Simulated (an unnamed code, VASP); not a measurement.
# WSe2 in VASP and in the unnamed code

```
W Se
1.0
     3.24978    0.00000    0.00000
    -1.62489    2.81439    0.00000
     0.00000    0.00000   12.82270
W Se
2 4
Direct
  0.66667 0.33333 0.75000
  0.33333 0.66667 0.25000
  0.33333 0.66667 0.87999
  0.66667 0.33333 0.37999
  0.33333 0.66667 0.62001
  0.66667 0.33333 0.12001
```

Alike in both runs: task relaxation of cell and atoms; functional LDA; k mesh 9 × 9 × 2; occupations gaussian, width 0.02 eV; no spin polarisation.

|  | VASP | unnamed code |
| --- | --- | --- |
| version | VASP 6.6.1 | unnamed code |
| potentials or method | VASP PAW LDA potentials, release 64 (W_sv, Se) | scalar-relativistic, plane waves, PAW |
| plane-wave cutoff (eV) | 600 | 600 |
| valence electrons in the cell | 52 | 92 |

```tsv
	VASP	unnamed code	unnamed code less VASP
gap on the k mesh at the Fermi level, each at its own relaxed structure (eV)	0.98	0.99	+0.012
relaxed volume (Å³/atom)	19.63	19.55	-0.079
relaxed length of the cell vector where the two differ most in proportion (Å)	3.255	3.250	-0.0050
```

The unnamed code warns that its potentials were made for another functional, while VASP's fit it. LDA's correlation is that of Perdew and Zunger in VASP and of Perdew and Wang (1992) in the unnamed code. VASP's potentials hold 52 valence electrons a cell and the unnamed code's 92, so a difference there can come from the potentials and not from the codes.

Spin-orbit coupling is off throughout.

Time and hardware:

|  | VASP | unnamed code |
| --- | --- | --- |
| wall time | not given | 20 s |
| run on | 1 core | 4 threads |
| processor | Intel Xeon Platinum 8259CL (Skylake/Cascade Lake) | Intel Xeon Platinum 8259CL (Skylake/Cascade Lake) |
| launch command | `mpirun -np 1 vasp_std > vasp.out` | `dft run input.yaml --threads 4 --pin off --max-ram 12288MiB --backend cpu --events-out ev --progress --plain --runs-dir out` |

Each time is that of a single run on a shared host, so it is rough. The unnamed code's time covers its whole relaxation, of 2 steps. The unnamed code was a development build. These times show the scale of the cost.
